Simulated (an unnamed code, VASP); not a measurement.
**One calculation of BN, two programs**

File INCAR:

```
ALGO = Normal
EDIFF = 1E-6
ENCUT = 520
ISIF = 2
ISMEAR = 0
LASPH = T
LCHARG = F
LREAL = F
LWAVE = F
NBANDS = 16
NELM = 80
PREC = Accurate
SIGMA = 0.05
```

KPOINTS

```
k-points
0
Gamma
  12 12 4
```

File POSCAR:

```
BN
1.0
    2.4254890914      0.0000000000      0.0000000000
   -1.2127445457      2.1005351698      0.0000000000
    0.0000000000      0.0000000000      6.1803887538
B N
2 2
Direct
    0.3333333333      0.6666666667      0.2500000000
    0.6666666667      0.3333333333      0.7500000000
    0.3333333333      0.6666666667      0.7500000000
    0.6666666667      0.3333333333      0.2500000000
```

Input for the unnamed code:

```yaml
crystal:
  lattice:
    - [2.4254890914, 0.0, 0.0]
    - [-1.2127445457, 2.1005351698, 0.0]
    - [0.0, 0.0, 6.1803887538]
  atoms:
    - { symbol: B, position: [0.3333333333, 0.6666666667, 0.25] }
    - { symbol: B, position: [0.6666666667, 0.3333333333, 0.75] }
    - { symbol: "N", position: [0.3333333333, 0.6666666667, 0.75] }
    - { symbol: "N", position: [0.6666666667, 0.3333333333, 0.25] }
basis:
  ecutwfc: 520.0
kpoints:
  mp_grid: { grid: [12, 12, 4] }
hamiltonian:
  xc: lda
  pseudopotentials: { kind: paw, paw: { folder: soft_1 } }
scf:
  occupations: { method: gaussian, width: 0.05 }
output:
  forces: true
  stress: true
  eigenvalues: true
```

Alike in both runs: task single point; functional LDA; k mesh 12 × 12 × 4; occupations gaussian, width 0.05 eV; no spin polarisation.

|  | VASP | unnamed code |
| --- | --- | --- |
| version | VASP 6.6.1 | unnamed code |
| potentials or method | VASP PAW LDA potentials, release 64 (B, N), cutoff 520 eV | scalar-relativistic, plane waves, PAW |
| valence electrons in the cell | 16 | 16 |

|  | VASP | unnamed code | unnamed code less VASP |
| --- | --- | --- | --- |
| gap on the k mesh at the Fermi level (eV) | 4.06 | 4.07 | +0.014 |
| least direct gap on the mesh (eV) | 4.47 | 4.49 | +0.014 |
| pressure (GPa) | 24.3 | 23.6 | -0.68 |
| traceless stress, the component that is largest in VASP (GPa) | -22.34 | -21.44 | +0.895 |

LDA's correlation is that of Perdew and Zunger in VASP and of Perdew and Wang (1992) in the unnamed code.

Time and hardware:

- unnamed code: 1.1 s of wall time on 1 thread of an Intel Xeon 6975P-C (Granite Rapids), started by `dft run input.yaml --threads 1 --pin off --max-ram 2048MiB --backend cpu --events-out ev --progress --plain --runs-dir out`.

Each run was timed once on a shared host, so it is rough. A time includes anything else that the run computed. The unnamed code was a development build.
